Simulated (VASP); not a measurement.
# Al6N (Pm-3m) in VASP: notebook

Al6N is run at these levels: PBE; tasks: single point, relaxation of cell and atoms.

All numbers are computed with VASP 6.6.1; they aren't measurements. Logs are shortened: lines on timing, memory, paths and dates and some standing lists are left out, and cuts for length are marked.

### Step 1. The cell of the first run

The structure is cubic, space group Pm-3m (No. 221). Conventional cell: a = 6.291 Å, b = 6.291 Å, c = 6.291 Å, α = 90.00°, β = 90.00°, γ = 90.00°. Within 3.3 Å of Al (site symmetry 4mm) lie 5 Al at 2.49 to 2.69 Å.

The cell was generated, and may not be a known phase.

### Step 2. Single point, PBE

INCAR reads:

```
SYSTEM = Al6N
ALGO = Normal
EDIFF = 1E-6
ENCUT = 600
GGA = PE
GGA_COMPAT = .FALSE.
ISIF = 2
ISMEAR = 0
LASPH = .TRUE.
LCHARG = .FALSE.
LREAL = .FALSE.
LWAVE = .FALSE.
NBANDS = 20
NELM = 120
PREC = Accurate
SIGMA = 0.2
```

KPOINTS reads:

```
k-points
0
G
  4 4 4
  0 0 0
```

POSCAR reads:

```
Al6N
1.0
    6.2906477506      0.0000000000      0.0000000000
    0.0000000000      6.2906477506      0.0000000000
    0.0000000000      0.0000000000      6.2906477506
Al N
6 1
Direct
    0.6981299588      0.0000000000      0.0000000000
    0.3018700412      0.0000000000      0.0000000000
    0.0000000000      0.0000000000      0.6981299588
    0.0000000000      0.0000000000      0.3018700412
    0.0000000000      0.3018700412      0.0000000000
    0.0000000000      0.6981299588      0.0000000000
    0.5000000000      0.5000000000      0.5000000000
```

Potentials or basis: VASP PAW PBE potentials, release 64 (Al, N).

The run is started by

```sh
cat potpaw_PBE.64/Al/POTCAR potpaw_PBE.64/N/POTCAR > POTCAR
mpirun -np 1 vasp_std > vasp.out
```

OUTCAR:

```text
SYSTEM = Al6N
   EDIFF = 1E-6
   ENCUT = 600
   GGA = PE
   ISIF = 2
   ISMEAR = 0
   LASPH = .TRUE.
   LREAL = .FALSE.
   NELM = 120
   PREC = Accurate

 ion  position               nearest neighbor table
   1  0.698  0.000  0.000-   2 2.49   3 2.69   4 2.69   5 2.69   6 2.69
   2  0.302  0.000  0.000-   1 2.49   3 2.69   4 2.69   5 2.69   6 2.69
   3  0.000  0.000  0.698-   4 2.49   2 2.69   1 2.69   5 2.69   6 2.69
   4  0.000  0.000  0.302-   3 2.49   2 2.69   1 2.69   5 2.69   6 2.69
   5  0.000  0.302  0.000-   6 2.49   2 2.69   3 2.69   4 2.69   1 2.69
   6  0.000  0.698  0.000-   5 2.49   2 2.69   3 2.69   4 2.69   1 2.69
   7  0.500  0.500  0.500-

  LATTYP: Found a simple cubic cell.
 ALAT       =     6.2906477506

  Lattice vectors:

 A1 = (   6.2906477506,   0.0000000000,   0.0000000000)
 A2 = (   0.0000000000,   6.2906477506,   0.0000000000)
 A3 = (   0.0000000000,   0.0000000000,   6.2906477506)

Analysis of symmetry for initial positions (statically):
=====================================================================
 Subroutine PRICEL returns:
 Original cell was already a primitive cell.

 Routine SETGRP: Setting up the symmetry group for a
 simple cubic supercell.

 Subroutine GETGRP returns: Found 48 space group operations
 (whereof 48 operations were pure point group operations)
 out of a pool of 48 trial point group operations.

The static configuration has the point symmetry O_h .

Analysis of symmetry for dynamics (positions and initial velocities):
=====================================================================
 Subroutine PRICEL returns:
 Original cell was already a primitive cell.

 Routine SETGRP: Setting up the symmetry group for a
 simple cubic supercell.

 Subroutine GETGRP returns: Found 48 space group operations
 (whereof 48 operations were pure point group operations)
 out of a pool of 48 trial point group operations.

The dynamic configuration has the point symmetry O_h .

 Subroutine INISYM returns: Found 48 space group operations
 (whereof 48 operations are pure point group operations),
 and found     1 'primitive' translations

----------------------------------------------------------------------------------------

                                     Primitive cell

  volume of cell :     248.9351

  direct lattice vectors                    reciprocal lattice vectors
     6.290647751  0.000000000  0.000000000     0.158966141  0.000000000  0.000000000
     0.000000000  6.290647751  0.000000000     0.000000000  0.158966141  0.000000000
     0.000000000  0.000000000  6.290647751     0.000000000  0.000000000  0.158966141

  length of vectors
     6.290647751  6.290647751  6.290647751     0.158966141  0.158966141  0.158966141

  position of ions in fractional coordinates (direct lattice)
     0.698129959  0.000000000  0.000000000
     0.301870041  0.000000000  0.000000000
     0.000000000  0.000000000  0.698129959
     0.000000000  0.000000000  0.301870041
     0.000000000  0.301870041  0.000000000
     0.000000000  0.698129959  0.000000000
     0.500000000  0.500000000  0.500000000

  ion indices of the primitive-cell ions
   primitive index   ion index
                 1           1
                 2           2
                 3           3
                 4           4
                 5           5
                 6           6
                 7           7

----------------------------------------------------------------------------------------

 KPOINTS: k-points

Automatic generation of k-mesh.
 Grid dimensions read from file:
 generate k-points for:    4    4    4

 Generating k-lattice:

  Cartesian coordinates                     Fractional coordinates (reciprocal lattice)
     0.039741535  0.000000000  0.000000000     0.250000000  0.000000000  0.000000000
     0.000000000  0.039741535  0.000000000     0.000000000  0.250000000  0.000000000
     0.000000000  0.000000000  0.039741535     0.000000000  0.000000000  0.250000000

  Length of vectors
     0.039741535  0.039741535  0.039741535

  Shift w.r.t. Gamma in fractional coordinates (k-lattice)
     0.000000000  0.000000000  0.000000000

 Subroutine IBZKPT returns following result:
 ===========================================

 Found     10 irreducible k-points:

 Following reciprocal coordinates:
            Coordinates               Weight
  0.000000  0.000000  0.000000      1.000000
  0.250000  0.000000  0.000000      6.000000
  0.500000  0.000000  0.000000      3.000000
  0.250000  0.250000  0.000000     12.000000
  0.500000  0.250000  0.000000     12.000000
  0.500000  0.500000  0.000000      3.000000
  0.250000  0.250000  0.250000      8.000000
  0.500000  0.250000  0.250000     12.000000
  0.500000  0.500000  0.250000      6.000000
  0.500000  0.500000  0.500000      1.000000
   k-points           NKPTS =     10   k-points in BZ     NKDIM =     10   number of bands    NBANDS=     20
[... 78 lines left out ...]
      5      -3.5374      2.00000
      6      -3.3780      2.00000
[... 12 lines left out ...]
     19       3.5773      0.00000
     20       3.5773      0.00000

 k-point     2 :       0.2500    0.0000    0.0000
  band No.  band energies     occupation
      1     -11.2158      2.00000
      2      -7.9051      2.00000
      3      -4.6375      2.00000
      4      -3.4881      2.00000
      5      -3.4881      2.00000
      6      -3.3642      2.00000
[... 12 lines left out ...]
     19       4.2447      0.00000
     20       4.2452      0.00000

 k-point     3 :       0.5000    0.0000    0.0000
  band No.  band energies     occupation
      1     -11.2152      2.00000
      2      -7.8108      2.00000
      3      -5.1268      2.00000
      4      -3.4349      2.00000
      5      -3.4349      2.00000
      6      -3.3502      2.00000
[... 12 lines left out ...]
     19       3.0926      0.00000
     20       5.3706      0.00000

 k-point     4 :       0.2500    0.2500    0.0000
  band No.  band energies     occupation
      1     -11.2153      2.00000
      2      -7.8189      2.00000
      3      -4.6676      2.00000
      4      -4.5342      2.00000
      5      -3.4392      2.00000
      6      -3.0000      2.00000
[... 12 lines left out ...]
     19       3.6293      0.00000
     20       4.3083      0.00000

 k-point     5 :       0.5000    0.2500    0.0000
  band No.  band energies     occupation
      1     -11.2147      2.00000
      2      -7.7188      2.00000
      3      -5.1041      2.00000
      4      -4.5694      2.00000
      5      -3.3864      2.00000
      6      -2.9711      2.00000
[... 12 lines left out ...]
     19       3.9100      0.00000
     20       4.0697      0.00000

 k-point     6 :       0.5000    0.5000    0.0000
  band No.  band energies     occupation
      1     -11.2143      2.00000
      2      -7.6108      2.00000
      3      -5.0807      2.00000
      4      -5.0807      2.00000
      5      -3.3341      2.00000
      6      -2.9357      2.00000
[... 12 lines left out ...]
     19       4.5765      0.00000
     20       5.4410      0.00000

 k-point     7 :       0.2500    0.2500    0.2500
  band No.  band energies     occupation
      1     -11.2148      2.00000
      2      -7.7286      2.00000
      3      -4.6370      2.00000
      4      -4.6370      2.00000
      5      -4.3927      2.00000
      6      -1.5643      2.00000
[... 12 lines left out ...]
     19       3.7427      0.00000
     20       3.7427      0.00000

 k-point     8 :       0.5000    0.2500    0.2500
  band No.  band energies     occupation
      1     -11.2143      2.00000
      2      -7.6228      2.00000
      3      -5.0780      2.00000
      4      -4.6052      2.00000
      5      -4.4355      2.00000
      6      -1.5192      2.00000
[... 12 lines left out ...]
     19       3.9356      0.00000
     20       4.1335      0.00000

 k-point     9 :       0.5000    0.5000    0.2500
  band No.  band energies     occupation
      1     -11.2139      2.00000
      2      -7.5091      2.00000
      3      -5.0509      2.00000
      4      -5.0509      2.00000
      5      -4.4814      2.00000
      6      -1.3274      2.00000
[... 12 lines left out ...]
     19       4.1182      0.00000
     20       4.5919      0.00000

 k-point    10 :       0.5000    0.5000    0.5000
  band No.  band energies     occupation
      1     -11.2135      2.00000
      2      -7.3868      2.00000
      3      -5.0199      2.00000
      4      -5.0199      2.00000
      5      -5.0199      2.00000
      6      -0.9415      2.00000
[... 12 lines left out ...]
     19       4.6076      0.00000
     20       4.6076      0.00000

------------------------ aborting loop because EDIFF is reached ----------------------------------------

  FORCE on cell =-STRESS in cart. coord.  units (eV):
  Direction    XX          YY          ZZ          XY          YZ          ZX
  --------------------------------------------------------------------------------------
  -------------------------------------------------------------------------------------
  Total       -0.4781363     -0.4781363     -0.4781363     -0.0000000      0.0000000      0.0000000
  in kB       -3.0773454     -3.0773454     -3.0773454     -0.0000000      0.0000000      0.0000000
  external PRESSURE =      -3.0773454 kB  Pullay stress =       0.0000000 kB

 VOLUME and BASIS-vectors are now :
 -----------------------------------------------------------------------------
  energy-cutoff  :      600.00
  volume of cell :      248.94
      direct lattice vectors                 reciprocal lattice vectors
     6.290647751  0.000000000  0.000000000     0.158966141  0.000000000  0.000000000
     0.000000000  6.290647751  0.000000000     0.000000000  0.158966141  0.000000000
     0.000000000  0.000000000  6.290647751     0.000000000  0.000000000  0.158966141

 POSITION                                       TOTAL-FORCE (eV/Angst)
 -----------------------------------------------------------------------------------
      4.39169      0.00000      0.00000        -0.048089     -0.000000      0.000000
      1.89896      0.00000      0.00000         0.048089      0.000000     -0.000000
      0.00000      0.00000      4.39169         0.000000     -0.000000     -0.048089
      0.00000      0.00000      1.89896        -0.000000      0.000000      0.048089
      0.00000      1.89896      0.00000         0.000000      0.048089     -0.000000
      0.00000      4.39169      0.00000         0.000000     -0.048089      0.000000
      3.14532      3.14532      3.14532         0.000000      0.000000      0.000000
 -----------------------------------------------------------------------------------
    total drift:                                0.000000      0.000000      0.000000

  FREE ENERGIE OF THE ION-ELECTRON SYSTEM (eV)
  ---------------------------------------------------
  free  energy   TOTEN  =       -19.4717741567 eV

  energy  without entropy=      -19.1575946423  energy(sigma->0) =      -19.31468440
```

Run time: 2.7 min. Hardware: 1 thread of Intel Xeon 8481C, shared host; peak memory 0.36 GiB.

Results:

```yaml
Free_energy: -19.4718 eV
Pressure: -0.3 GPa
Largest_force: 0.048 eV/Å
Band_gap_on_the_k_mesh: zero (an odd number of electrons rules out a gap without spin polarisation)
```

Forces in eV/Å, atoms in the order of the input:
```
Al  -0.048  0.000  0.000
Al   0.048  0.000  0.000
Al   0.000  0.000 -0.048
Al   0.000  0.000  0.048
Al   0.000  0.048  0.000
Al   0.000 -0.048  0.000
N    0.000  0.000  0.000
```

### Step 3. Single point, PBE

INCAR reads:

```
PREC = Accurate
ENCUT = 600
EDIFF = 1E-6
ISMEAR = 0
SIGMA = 0.2
LREAL = F
LASPH = T
NELM = 120
ALGO = Normal
ISIF = 2
LWAVE = F
LCHARG = T
GGA = PE
LELF = T
LVHAR = T
NBANDS = 20
GGA_COMPAT = F
```

KPOINTS reads:

```
regular mesh
0
Gamma
  4 4 4
```

POSCAR reads:

```
Al6N
1.0
    6.2870010046      0.0000000000      0.0000000000
    0.0000000000      6.2870010046      0.0000000000
    0.0000000000      0.0000000000      6.2870010046
Al N
6 1
Direct
    0.1979419920      0.5000000000      0.5000000000
    0.5000000000      0.1979419920      0.5000000000
    0.8020580080      0.5000000000      0.5000000000
    0.5000000000      0.8020580080      0.5000000000
    0.5000000000      0.5000000000      0.1979419920
    0.5000000000      0.5000000000      0.8020580080
    0.0000000000      0.0000000000      0.0000000000
```

Potentials or basis: VASP PAW PBE potentials, release 64 (Al, N).

The run is started by

```sh
cat potpaw_PBE.64/Al/POTCAR potpaw_PBE.64/N/POTCAR > POTCAR
mpirun -np 1 vasp_std > vasp.out
```

Wall time 3.4 min (1 thread of Intel Xeon 8481C, shared host); peak memory 0.36 GiB.

Results (log left out):

```yaml
Free_energy: -19.4727 eV
Pressure: -0.3 GPa
Largest_force: 0.022 eV/Å
Band_gap_on_the_k_mesh: zero (an odd number of electrons rules out a gap without spin polarisation)
```

Forces on the atoms (eV/Å):
```
Al  -0.022  0.000  0.000
Al   0.000 -0.022  0.000
Al   0.022  0.000  0.000
Al   0.000  0.022  0.000
Al   0.000  0.000 -0.022
Al   0.000  0.000  0.022
N    0.000  0.000  0.000
```

Levels at points of the mesh, in eV from the Fermi level:
| k point | band 9 | band 10 | band 11 | band 12 | band 13 | band 14 |
| --- | --- | --- | --- | --- | --- | --- |
| (0.00, 0.00, 0.00) | -0.09 | -0.09 | -0.09 | 0.62 | 0.62 | 0.62 |
| (0.50, 0.00, 0.00) | -0.49 | -0.32 | -0.07 | 0.19 | 0.19 | 0.67 |
| (0.50, 0.50, 0.00) | -0.24 | -0.21 | -0.21 | -0.10 | -0.09 | -0.09 |
| (0.50, 0.50, 0.50) | -0.06 | -0.06 | -0.06 | 0.16 | 0.16 | 0.16 |

### Step 4. Relaxation of cell and atoms, PBE

This run uses another cell than the first one, of 13.45 Å³/atom.

INCAR reads:

```
PREC     = Accurate       # precision mode
ENCUT    = 600            # plane-wave cutoff, eV
EDIFF    = 1E-7           # SCF threshold, eV
ISMEAR   = 0              # smearing method
SIGMA    = 0.2            # smearing width, eV
LREAL    = F              # projectors in reciprocal space
LASPH    = T              # aspherical terms in the spheres
NELM     = 120            # most SCF steps
ALGO     = Normal         # electronic algorithm
ISIF     = 3              # what is computed and relaxed
LWAVE    = F              # write WAVECAR
LCHARG   = F              # write CHGCAR
GGA      = PE             # functional
IBRION   = 2              # ionic algorithm
NSW      = 36             # ionic steps
EDIFFG   = -0.08          # ionic threshold
GGA_COMPAT= F            
NELMIN   = 4
```

KPOINTS reads:

```
Automatic mesh
0
Gamma
  4 4 4
```

POSCAR reads:

```
Al6N
1.0
    4.5494304100      0.0000000000      0.0000000000
    0.0000000000      4.5494304100      0.0000000000
    0.0000000000      0.0000000000      4.5494304100
Al N
6 1
Direct
    0.6989178100      0.0000000000      0.0000000000
    0.3010821900      0.0000000000      0.0000000000
    0.0000000000      0.0000000000      0.6989178100
    0.0000000000      0.0000000000      0.3010821900
    0.0000000000      0.3010821900      0.0000000000
    0.0000000000      0.6989178100      0.0000000000
    0.5000000000      0.5000000000      0.5000000000
```

The run is started by

```sh
cat potpaw_PBE.64/Al/POTCAR potpaw_PBE.64/N/POTCAR > POTCAR
mpirun -np 1 vasp_std > vasp.out
```

Run time: 12 min. Hardware: 1 thread of Intel Xeon 8481C, shared host; peak memory 0.21 GiB.

Results (log left out):

| Property | Result |
| --- | --- |
| Free energy | -19.0314 eV |
| Relaxed volume | 33.54 Å³/atom |
| Relaxed cell | a = 6.169 Å, b = 6.169 Å, c = 6.169 Å, α = 90.00°, β = 90.00°, γ = 90.00° |
| Space group after relaxing (to 0.1 Å) | Pm-3m (No. 221) |
| Pressure after relaxing | 0.2 GPa |
| Largest force after relaxing | 0.071 eV/Å |
| Band gap on the k mesh | zero (an odd number of electrons rules out a gap without spin polarisation) |

Forces on the atoms (eV/Å):
```
Al   0.071  0.000  0.000
Al  -0.071  0.000  0.000
Al   0.000  0.000  0.071
Al   0.000  0.000 -0.071
Al   0.000 -0.071  0.000
Al   0.000  0.071  0.000
N    0.000  0.000  0.000
```

Final structure:
```
Al N
1.0
     6.16890    0.00000    0.00000
     0.00000    6.16890    0.00000
     0.00000    0.00000    6.16890
Al N
6 1
Cartesian
  4.2984 0.0000 0.0000
  1.8706 0.0000 0.0000
  0.0000 0.0000 4.2984
  0.0000 0.0000 1.8706
  0.0000 1.8706 0.0000
  0.0000 4.2984 0.0000
  3.0845 3.0845 3.0845
```

Levels at points of the mesh, in eV from the Fermi level:
```tsv
k point	band 7	band 8	band 9	band 10	band 11	band 12	band 13	band 14	band 15
(0.00, 0.00, 0.00)	-3.62	-2.50	-0.10	-0.10	-0.10	0.65	0.65	0.65	2.26
(0.50, 0.00, 0.00)	-2.87	-0.55	-0.55	-0.32	-0.08	0.21	0.21	0.70	1.78
(0.50, 0.50, 0.00)	-1.08	-0.25	-0.25	-0.24	-0.24	-0.12	-0.10	-0.10	2.49
(0.50, 0.50, 0.50)	-1.24	-1.24	-0.04	-0.04	-0.04	0.19	0.19	0.19	2.38
```

Caveat: the volume moved by over 15 % at a fixed basis, so the end points are rough; the relaxation stopped at a loose force limit of 0.08 eV/Å, so its end isn't a converged minimum.

### Step 5. Overview

| task | cell | gap on the mesh (eV) | pressure (GPa) | largest force (eV/Å) |
| --- | --- | --- | --- | --- |
| single point | a = 6.291 Å, 7 atoms, atomic positions A | none | -0.3 | 0.05 |
| single point | a = 6.287 Å, 7 atoms, atomic positions B | none | -0.3 | 0.02 |
| relaxation of cell and atoms | relaxed from a = 4.549 Å, 7 atoms, atomic positions C | none | 0.2 | 0.07 |

Alike in all rows: level PBE; potentials or basis VASP PAW PBE potentials, release 64 (Al, N); no spin polarisation; k mesh 4 × 4 × 4; cutoff (eV) 600; smearing gaussian 0.2 eV.

Caveats: the volume moved by over 15 % at a fixed basis, so the end points are rough (at least some runs); the relaxation stopped at a loose force limit of 0.08 eV/Å, so its end isn't a converged minimum (at least some runs).

Absolute energies hang on the potentials; compare differences alone.
